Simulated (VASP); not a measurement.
# ZnO in VASP: further runs

ZnO is run at these levels: LDA; tasks: single point.

All numbers are computed with VASP 6.6.1; they aren't measurements. Logs are shortened: lines on timing, memory, paths and dates and some standing lists are left out, and cuts for length are marked.

### Step 1. The cell of the first run

The cell holds a slab with vacuum, 2 atoms: a = 3.243 Å, b = 3.243 Å, c = 28.000 Å, α = 90.00°, β = 90.00°, γ = 120.00°.

### Step 2. Single point, LDA

File INCAR:

```
SYSTEM = ZnO
ALGO = Normal ; DIPOL = 0.5 0.5 0.500
EDIFF = 1E-6 ; ENCUT = 520
GGA = CA ; GGA_COMPAT = .False.
IDIPOL = 3 ; ISIF = 2
ISMEAR = 0 ; LASPH = .True.
LCHARG = .False. ; LDIPOL = .True.
LREAL = .False. ; LWAVE = .False.
NBANDS = 16 ; NELM = 120
NELMDL = -8 ; PREC = Accurate
SIGMA = 0.02
```

File KPOINTS:

```
k-points
0
Gamma
  12 12 1
  0 0 0
```

File POSCAR:

```
ZnO
1.0
    3.2430000000      0.0000000000      0.0000000000
   -1.6215000000      2.8085203845      0.0000000000
    0.0000000000      0.0000000000     28.0000000000
Zn O
1 1
Direct
    0.3333333333      0.6666666667      0.5051071429
    0.6666666667      0.3333333333      0.4948928571
```

Potentials or basis: VASP PAW LDA potentials, release 64 (Zn, O).

The run is started by

```console
cat potpaw_LDA.64/Zn/POTCAR potpaw_LDA.64/O/POTCAR > POTCAR
mpirun -np 1 vasp_std > vasp.out
```

OUTCAR:

```text
SYSTEM = ZnO
   EDIFF = 1E-6
   ENCUT = 520
   GGA = CA
   ISIF = 2
   ISMEAR = 0
   LASPH = .True.
   LREAL = .False.
   NELM = 120
   NELMDL = -8
   PREC = Accurate

 ion  position               nearest neighbor table
   1  0.333  0.667  0.505-   2 1.89   2 1.89   2 1.89
   2  0.667  0.333  0.495-   1 1.89   1 1.89   1 1.89

  LATTYP: Found a hexagonal cell.
 ALAT       =     3.2430000000
 C/A-ratio  =     8.6339808819

  Lattice vectors:

 A1 = (   3.2430000000,   0.0000000000,   0.0000000000)
 A2 = (  -1.6215000000,   2.8085203845,   0.0000000000)
 A3 = (   0.0000000000,   0.0000000000,  28.0000000000)

Analysis of symmetry for initial positions (statically):
=====================================================================
 Subroutine PRICEL returns:
 Original cell was already a primitive cell.

 Routine SETGRP: Setting up the symmetry group for a
 hexagonal supercell.

 Subroutine GETGRP returns: Found  6 space group operations
 (whereof  6 operations were pure point group operations)
 out of a pool of 24 trial point group operations.

The static configuration has the point symmetry C_3v.

Analysis of symmetry for dynamics (positions and initial velocities):
=====================================================================
 Subroutine PRICEL returns:
 Original cell was already a primitive cell.

 Routine SETGRP: Setting up the symmetry group for a
 hexagonal supercell.

 Subroutine GETGRP returns: Found  6 space group operations
 (whereof  6 operations were pure point group operations)
 out of a pool of 24 trial point group operations.

The dynamic configuration has the point symmetry C_3v.

 Subroutine INISYM returns: Found  6 space group operations
 (whereof  6 operations are pure point group operations),
 and found     1 'primitive' translations

----------------------------------------------------------------------------------------

                                     Primitive cell

  volume of cell :     255.0249

  direct lattice vectors                    reciprocal lattice vectors
     3.243000000  0.000000000  0.000000000     0.308356460  0.178029685  0.000000000
    -1.621500000  2.808520384  0.000000000     0.000000000  0.356059370  0.000000000
     0.000000000  0.000000000 28.000000000     0.000000000  0.000000000  0.035714286

  length of vectors
     3.243000000  3.243000000 28.000000000     0.356059370  0.356059370  0.035714286

  position of ions in fractional coordinates (direct lattice)
     0.333333333  0.666666667  0.505107143
     0.666666667  0.333333333  0.494892857

  ion indices of the primitive-cell ions
   primitive index   ion index
                 1           1
                 2           2

----------------------------------------------------------------------------------------

 KPOINTS: k-points

Automatic generation of k-mesh.
 Grid dimensions read from file:
 generate k-points for:   12   12    1

 Generating k-lattice:

  Cartesian coordinates                     Fractional coordinates (reciprocal lattice)
     0.025696372  0.014835807  0.000000000     0.083333333  0.000000000  0.000000000
     0.000000000  0.029671614  0.000000000     0.000000000  0.083333333  0.000000000
     0.000000000  0.000000000  0.035714286     0.000000000  0.000000000  1.000000000

  Length of vectors
     0.029671614  0.029671614  0.035714286

  Shift w.r.t. Gamma in fractional coordinates (k-lattice)
     0.000000000  0.000000000  0.000000000

 Subroutine IBZKPT returns following result:
 ===========================================

 Found     19 irreducible k-points:

 Following reciprocal coordinates:
            Coordinates               Weight
  0.000000  0.000000  0.000000      1.000000
  0.083333  0.000000  0.000000      6.000000
  0.166667  0.000000  0.000000      6.000000
  0.250000  0.000000  0.000000      6.000000
  0.333333  0.000000  0.000000      6.000000
  0.416667  0.000000  0.000000      6.000000
[... 11 lines left out ...]
  0.333333  0.250000  0.000000     12.000000
  0.333333  0.333333  0.000000      2.000000
   k-points           NKPTS =     19   k-points in BZ     NKDIM =     19   number of bands    NBANDS=     16
   number of dos      NEDOS =    301   number of ions     NIONS =      2
   total plane-waves  NPLWV = 120960
   dimension x,y,z NGX =    24 NGY =   24 NGZ =  210
   dimension x,y,z NGXF=    48 NGYF=   48 NGZF=  420
   ions per type =               1   1
   NGX,Y,Z   is equivalent  to a cutoff of  12.30, 12.30, 12.47 a.u.
   NGXF,Y,Z  is equivalent  to a cutoff of  24.61, 24.61, 24.94 a.u.
 SYSTEM =  ZnO
   PREC   = accura    normal or accurate (medium, high low for compatibility)
   ISTART =      0    job   : 0-new  1-cont  2-samecut
   ICHARG =      2    charge: 1-file 2-atom 10-const
   ISPIN  =      1    spin polarized calculation?
   LNONCOLLINEAR =      F non collinear calculations
   LSORBIT =      F    spin-orbit coupling
   LASPH  =      T    aspherical Exc in radial PAW
[... 120 lines left out ...]
  band No.  band energies     occupation
      1     -21.8041      2.00000
      2     -11.1710      2.00000
      3     -10.5714      2.00000
      4     -10.3518      2.00000
      5      -9.9245      2.00000
      6      -9.8295      2.00000
[... 8 lines left out ...]
     15       4.2773      0.00000
     16       4.8295      0.00000

 k-point     7 :       0.5000    0.0000    0.0000
  band No.  band energies     occupation
      1     -21.7668      2.00000
      2     -11.1152      2.00000
      3     -10.5098      2.00000
      4     -10.3398      2.00000
      5      -9.9107      2.00000
      6      -9.7782      2.00000
[... 8 lines left out ...]
     15       4.6800      0.00000
     16       4.9291      0.00000

 k-point     8 :       0.0833    0.0833    0.0000
  band No.  band energies     occupation
      1     -22.2005      2.00000
      2     -11.3346      2.00000
      3     -11.1683      2.00000
      4     -10.1550      2.00000
      5      -9.9693      2.00000
      6      -9.9495      2.00000
[... 8 lines left out ...]
     15       2.1025      0.00000
     16       2.2088      0.00000

 k-point     9 :       0.1667    0.0833    0.0000
  band No.  band energies     occupation
      1     -22.0878      2.00000
      2     -11.3441      2.00000
      3     -11.0137      2.00000
      4     -10.2335      2.00000
      5      -9.9572      2.00000
      6      -9.9479      2.00000
[... 8 lines left out ...]
     15       2.6024      0.00000
     16       2.7563      0.00000
[... 77 lines left out ...]
 k-point    14 :       0.2500    0.1667    0.0000
  band No.  band energies     occupation
      1     -21.8565      2.00000
      2     -11.1857      2.00000
      3     -10.6737      2.00000
      4     -10.3375      2.00000
      5      -9.9600      2.00000
      6      -9.8555      2.00000
[... 8 lines left out ...]
     15       3.9065      0.00000
     16       4.1560      0.00000

 k-point    15 :       0.3333    0.1667    0.0000
  band No.  band energies     occupation
      1     -21.7699      2.00000
      2     -11.0339      2.00000
      3     -10.5452      2.00000
      4     -10.3388      2.00000
      5      -9.9454      2.00000
      6      -9.7480      2.00000
[... 8 lines left out ...]
     15       4.6789      0.00000
     16       5.1712      0.00000

 k-point    16 :       0.4167    0.1667    0.0000
  band No.  band energies     occupation
      1     -21.7379      2.00000
      2     -10.9588      2.00000
      3     -10.4975      2.00000
      4     -10.3273      2.00000
      5      -9.9394      2.00000
      6      -9.6372      2.00000
[... 8 lines left out ...]
     15       5.0720      0.00000
     16       5.2795      0.00000

 k-point    17 :       0.2500    0.2500    0.0000
  band No.  band energies     occupation
      1     -21.7709      2.00000
      2     -11.0043      2.00000
      3     -10.5550      2.00000
      4     -10.3464      2.00000
      5      -9.9528      2.00000
      6      -9.7393      2.00000
[... 8 lines left out ...]
     15       4.5848      0.00000
     16       5.0935      0.00000

 k-point    18 :       0.3333    0.2500    0.0000
  band No.  band energies     occupation
      1     -21.7213      2.00000
      2     -10.8462      2.00000
      3     -10.4805      2.00000
      4     -10.3570      2.00000
      5      -9.9519      2.00000
      6      -9.5165      2.00000
[... 8 lines left out ...]
     15       5.2119      0.00000
     16       5.5031      0.00000

 k-point    19 :       0.3333    0.3333    0.0000
  band No.  band energies     occupation
      1     -21.7036      2.00000
      2     -10.7537      2.00000
      3     -10.4271      2.00000
      4     -10.4044      2.00000
      5      -9.9595      2.00000
      6      -9.3005      2.00000
[... 8 lines left out ...]
     15       6.0398      0.00000
     16       6.1399      0.00000

------------------------ aborting loop because EDIFF is reached ----------------------------------------

 vacuum level on the upper side and lower side of the slab       (xc-potential included)        -0.872         0.857

  FORCE on cell =-STRESS in cart. coord.  units (eV):
  Direction    XX          YY          ZZ          XY          YZ          ZX
  --------------------------------------------------------------------------------------
  -------------------------------------------------------------------------------------
  Total       -1.4941959     -1.4941959     -0.3235570      0.0000000     -0.0000000     -0.0000000
  in kB       -9.3871889     -9.3871889     -2.0327259      0.0000000     -0.0000000     -0.0000000
  external PRESSURE =      -6.9357013 kB  Pullay stress =       0.0000000 kB

 VOLUME and BASIS-vectors are now :
 -----------------------------------------------------------------------------
  energy-cutoff  :      520.00
  volume of cell :      255.02
      direct lattice vectors                 reciprocal lattice vectors
     3.243000000  0.000000000  0.000000000     0.308356460  0.178029685  0.000000000
    -1.621500000  2.808520384  0.000000000     0.000000000  0.356059370  0.000000000
     0.000000000  0.000000000 28.000000000     0.000000000  0.000000000  0.035714286

 POSITION                                       TOTAL-FORCE (eV/Angst)
 -----------------------------------------------------------------------------------
     -0.00000      1.87235     14.14300        -0.000000      0.000000     -1.069723
      1.62150      0.93617     13.85700         0.000000     -0.000000      1.069723
 -----------------------------------------------------------------------------------
    total drift:                                0.000000     -0.000001     -0.000788

  FREE ENERGIE OF THE ION-ELECTRON SYSTEM (eV)
  ---------------------------------------------------
  free  energy   TOTEN  =        -9.6957589995 eV

  energy  without entropy=       -9.6957589995  energy(sigma->0) =       -9.69575900

 vacuum level on the upper side and lower side of the slab        -0.278         1.484
```

Wall time 96 s (1 thread of Intel Xeon (Emerald Rapids), shared host); peak memory 0.31 GiB.

Results:

| Item | Value |
| --- | --- |
| Free energy | -9.6958 eV |
| Largest force | 1.070 eV/Å |
| Band gap on the k mesh | 1.55 eV |

Forces in eV/Å, atoms in the order of the input:
```
Zn   0.000  0.000 -1.070
O    0.000  0.000  1.070
```

### Step 3. Single point, LDA

This run uses another cell than the first one.

File INCAR:

```
  ALGO = Normal
  DIPOL = 0.5 0.5 0.500
  EDIFF = 1E-6
  ENCUT = 520
  GGA_COMPAT = False
  IDIPOL = 3
  ISIF = 2
  ISMEAR = 0
  LASPH = True
  LCHARG = False
  LDIPOL = True
  LREAL = False
  LWAVE = False
  NBANDS = 16
  NELM = 120
  NELMDL = -8
  PREC = Accurate
  SIGMA = 0.02
```

File KPOINTS:

```
k-points
0
Gamma
  12 12 1
```

File POSCAR:

```
ZnO
1.0
    3.1190000000      0.0000000000      0.0000000000
   -1.5595000000      2.7011332344      0.0000000000
    0.0000000000      0.0000000000     28.0000000000
Zn O
1 1
Direct
    0.3333333333      0.6666666667      0.5051071429
    0.6666666667      0.3333333333      0.4948928571
```

Potentials or basis: VASP PAW LDA potentials, release 64 (Zn, O).

The run is started by

```console
cat potpaw_LDA.64/Zn/POTCAR potpaw_LDA.64/O/POTCAR > POTCAR
mpirun -np 1 vasp_std > vasp.out
```

Wall time 2.4 min (1 thread of Intel Xeon (Emerald Rapids), shared host); peak memory 0.29 GiB.

The run converged. Its results:

- Free energy: -9.6775 eV
- Largest force: 0.741 eV/Å
- Band gap on the k mesh: 1.45 eV

Forces in eV/Å, atoms in the order of the input:
```
Zn   0.000  0.000 -0.741
O    0.000  0.000  0.741
```

Levels at points of the mesh, in eV from the valence-band top:
| k point | band 5 | band 6 | band 7 | band 8 | band 9 | band 10 | band 11 | band 12 | band 13 | band 14 |
| --- | --- | --- | --- | --- | --- | --- | --- | --- | --- | --- |
| (0.00, 0.00, 0.00) | -5.14 | -5.14 | -3.36 | 0.00 | 0.00 | 1.45 | 4.12 | 4.60 | 5.23 | 5.85 |
| (0.50, 0.00, 0.00) | -5.11 | -5.02 | -4.25 | -2.09 | -1.41 | 5.00 | 6.42 | 8.50 | 9.24 | 9.52 |

### Step 4. Single point, LDA

This run uses another cell than the first one.

File INCAR:

```
SYSTEM = ZnO
PREC = Accurate ; ENCUT = 520
EDIFF = 1E-6 ; ISMEAR = 0
SIGMA = 0.02 ; LREAL = .False.
LASPH = .True. ; NELM = 120
ALGO = Normal ; ISIF = 2
LWAVE = .False. ; LCHARG = .True.
LDIPOL = .True. ; IDIPOL = 3
DIPOL = 0.5 0.5 0.500 ; LELF = .True.
LVHAR = .True. ; LVACPOTAV = .True.
NBANDS = 16 ; GGA_COMPAT = .False.
NELMDL = -8
```

File KPOINTS:

```
regular mesh
0
Gamma
  12 12 1
  0 0 0
```

File POSCAR:

```
ZnO
1.0
    3.0780000000      0.0000000000      0.0000000000
   -1.5390000000      2.6656261928      0.0000000000
    0.0000000000      0.0000000000     28.0000000000
Zn O
1 1
Direct
    0.3333333333      0.6666666667      0.5025535714
    0.6666666667      0.3333333333      0.4974464286
```

The run is started by

```console
cat potpaw_LDA.64/Zn/POTCAR potpaw_LDA.64/O/POTCAR > POTCAR
mpirun -np 1 vasp_std > vasp.out
```

It took 2.3 min on 1 thread of Intel Xeon (Emerald Rapids), shared host; peak memory 0.29 GiB.

It converged, with:

```yaml
Free_energy: -9.6594 eV
Largest_force: 0.232 eV/Å
Band_gap_on_the_k_mesh: 1.56 eV
```

Forces on the atoms (eV/Å):
```
Zn   0.000  0.000 -0.232
O    0.000  0.000  0.232
```

Levels at points of the mesh, in eV from the valence-band top:
| k point | band 6 | band 7 | band 8 | band 9 | band 10 | band 11 | band 12 | band 13 |
| --- | --- | --- | --- | --- | --- | --- | --- | --- |
| (0.00, 0.00, 0.00) | -5.31 | -3.83 | 0.00 | 0.00 | 1.56 | 4.04 | 4.60 | 5.08 |
| (0.50, 0.00, 0.00) | -5.21 | -4.31 | -2.41 | -1.57 | 5.50 | 6.55 | 8.01 | 9.15 |

### Step 5. Single point, LDA

This run uses another cell than the first one.

File INCAR:

```
  PREC = Accurate
  ENCUT = 520
  EDIFF = 1E-6
  ISMEAR = 0
  SIGMA = 0.02
  LREAL = F
  LASPH = T
  NELM = 120
  ALGO = Normal
  ISIF = 2
  LWAVE = F
  LCHARG = F
  LDIPOL = T
  IDIPOL = 3
  DIPOL = 0.5 0.5 0.500
  NBANDS = 16
  GGA_COMPAT = F
  NELMDL = -8
```

File KPOINTS:

```
regular mesh
0
Gamma
  12 12 1
```

File POSCAR:

```
ZnO
1.0
    3.1600000000      0.0000000000      0.0000000000
   -1.5800000000      2.7366402759      0.0000000000
    0.0000000000      0.0000000000     28.0000000000
Zn O
1 1
Direct
    0.3333333333      0.6666666667      0.5127500000
    0.6666666667      0.3333333333      0.4872500000
```

The run is started by

```console
cat potpaw_LDA.64/Zn/POTCAR potpaw_LDA.64/O/POTCAR > POTCAR
mpirun -np 1 vasp_std > vasp.out
```

Wall time 4.7 min (1 thread of Intel Xeon 8481C, shared host); peak memory 0.3 GiB.

Results (log left out):

- Free energy: -8.9252 eV
- Largest force: 2.950 eV/Å
- Band gap on the k mesh: 0.89 eV

Forces in eV/Å, atoms in the order of the input:
```
Zn   0.000  0.000 -2.950
O    0.000  0.000  2.950
```

Levels at points of the mesh, in eV from the valence-band top:
| k point | band 7 | band 8 | band 9 | band 10 | band 11 | band 12 |
| --- | --- | --- | --- | --- | --- | --- |
| (0.00, 0.00, 0.00) | -3.12 | 0.00 | 0.00 | 0.89 | 3.79 | 4.29 |
| (0.50, 0.00, 0.00) | -4.01 | -1.34 | -1.16 | 3.43 | 5.38 | 8.64 |

### Step 6. Single point, LDA

This run uses another cell than the first one.

File INCAR:

```
ALGO     = Normal         # electronic algorithm
DIPOL    = 0.5 0.5 0.500
EDIFF    = 1E-6           # SCF threshold, eV
ENCUT    = 520            # plane-wave cutoff, eV
GGA_COMPAT= F            
IDIPOL   = 3            
ISIF     = 2              # what is computed and relaxed
ISMEAR   = 0              # smearing method
LASPH    = T              # aspherical terms in the spheres
LCHARG   = T              # write CHGCAR
LDIPOL   = T            
LELF     = T              # ELF
LREAL    = F              # projectors in reciprocal space
LVACPOTAV= T            
LVHAR    = T            
LWAVE    = F              # write WAVECAR
NBANDS   = 16             # bands
NELM     = 120            # most SCF steps
NELMDL   = -8           
PREC     = Accurate       # precision mode
SIGMA    = 0.02           # smearing width, eV
```

File KPOINTS:

```
k-points
0
Gamma
  12 12 1
```

File POSCAR:

```
ZnO
1.0
    3.1600000000      0.0000000000      0.0000000000
   -1.5800000000      2.7366402759      0.0000000000
    0.0000000000      0.0000000000     28.0000000000
Zn O
1 1
Direct
    0.3333333333      0.6666666667      0.5025535714
    0.6666666667      0.3333333333      0.4974464286
```

Potentials or basis: VASP PAW LDA potentials, release 64 (Zn, O).

The run is started by

```console
cat potpaw_LDA.64/Zn/POTCAR potpaw_LDA.64/O/POTCAR > POTCAR
mpirun -np 1 vasp_std > vasp.out
```

Wall time 1.8 min (1 thread of Intel Xeon 8481C, shared host); peak memory 0.29 GiB.

It converged, with:

```yaml
Free_energy: -9.8045 eV
Largest_force: 0.397 eV/Å
Band_gap_on_the_k_mesh: 1.63 eV
```

Forces in eV/Å, atoms in the order of the input:
```
Zn   0.000  0.000 -0.397
O    0.000  0.000  0.397
```

Levels at points of the mesh, in eV from the valence-band top:
| k point | band 5 | band 6 | band 7 | band 8 | band 9 | band 10 | band 11 | band 12 | band 13 | band 14 |
| --- | --- | --- | --- | --- | --- | --- | --- | --- | --- | --- |
| (0.00, 0.00, 0.00) | -5.06 | -5.06 | -3.23 | 0.00 | 0.00 | 1.63 | 4.34 | 4.97 | 5.42 | 5.72 |
| (0.50, 0.00, 0.00) | -5.09 | -4.94 | -4.08 | -2.16 | -1.26 | 5.61 | 6.47 | 8.00 | 9.24 | 9.87 |

### Step 7. Overview

| cell | gap on the mesh (eV) | largest force (eV/Å) |
| --- | --- | --- |
| a = 3.243, b = 3.243, c = 28.000 Å, angles 90.0, 90.0, 120.0°, 2 atoms, atomic positions A | 1.55 | 1.07 |
| a = 3.119, b = 3.119, c = 28.000 Å, angles 90.0, 90.0, 120.0°, 2 atoms, atomic positions A | 1.45 | 0.74 |
| a = 3.078, b = 3.078, c = 28.000 Å, angles 90.0, 90.0, 120.0°, 2 atoms, atomic positions B | 1.56 | 0.23 |
| a = 3.160, b = 3.160, c = 28.000 Å, angles 90.0, 90.0, 120.0°, 2 atoms, atomic positions C | 0.89 | 2.95 |
| a = 3.160, b = 3.160, c = 28.000 Å, angles 90.0, 90.0, 120.0°, 2 atoms, atomic positions B | 1.63 | 0.40 |

Alike in all rows: task single point; level LDA; potentials or basis VASP PAW LDA potentials, release 64 (Zn, O); no spin polarisation; k mesh 12 × 12 × 1; cutoff (eV) 520; smearing gaussian 0.02 eV.

Absolute energies hang on the potentials; compare differences alone.
